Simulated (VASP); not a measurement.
Input of a VASP 6.6.1 run:

The input INCAR:

```
  PREC = Accurate
  ENCUT = 520
  EDIFF = 1E-6
  ISMEAR = 0
  SIGMA = 0.1
  LREAL = F
  LASPH = T
  NELM = 100
  ALGO = Normal
  ISIF = 2
  LWAVE = F
  LCHARG = T
  GGA = PE
  LELF = T
  LVHAR = T
  NBANDS = 28
```

Contents of KPOINTS:

```
Automatic mesh
0
Gamma
  6 6 2
```

Contents of POSCAR:

```
AlBO2
1.0
    2.0827849977     -2.6371173316      0.1122069358
    2.0827849977      2.6371173316      0.1122069358
   -0.6981366910      0.0000000000      7.6804446227
Al B O
2 2 4
Direct
    0.9734766557      0.1826887693      0.8184155953
    0.1826887693      0.9734766557      0.3184155953
    0.5823485537      0.8507942792      0.0085100514
    0.8507942792      0.5823485537      0.5085100514
   -0.0255603798      0.6633456842      0.6865460827
    0.6633456842     -0.0255603798      0.1865460827
    0.2798570579      0.5094101830      0.9853780704
    0.5094101830      0.2798570579      0.4853780704
```

Potentials or basis: VASP PAW PBE potentials, release 64 (Al, B, O).

Command:

```sh
$ cat potpaw_PBE.64/Al/POTCAR potpaw_PBE.64/B/POTCAR potpaw_PBE.64/O/POTCAR > POTCAR
$ mpirun -np 1 vasp_std > vasp.out
```

Question: Estimate the pressure.

Answer: 0.0 GPa.

Question: Estimate the band gap on the k mesh.

Answer: 2.08 eV (least direct gap 2.10 eV).

Stress tensor (GPa, compression positive):
```
-0.01  0.00  0.18
 0.00 -0.06  0.00
 0.18  0.00  0.13
```

A k mesh can miss the band edges.

The PBE single point behind this (8 atoms in its input) took 36 s of wall time on one MPI rank of AMD EPYC 9R45 (Zen 5). The host was shared, so the time is rough.
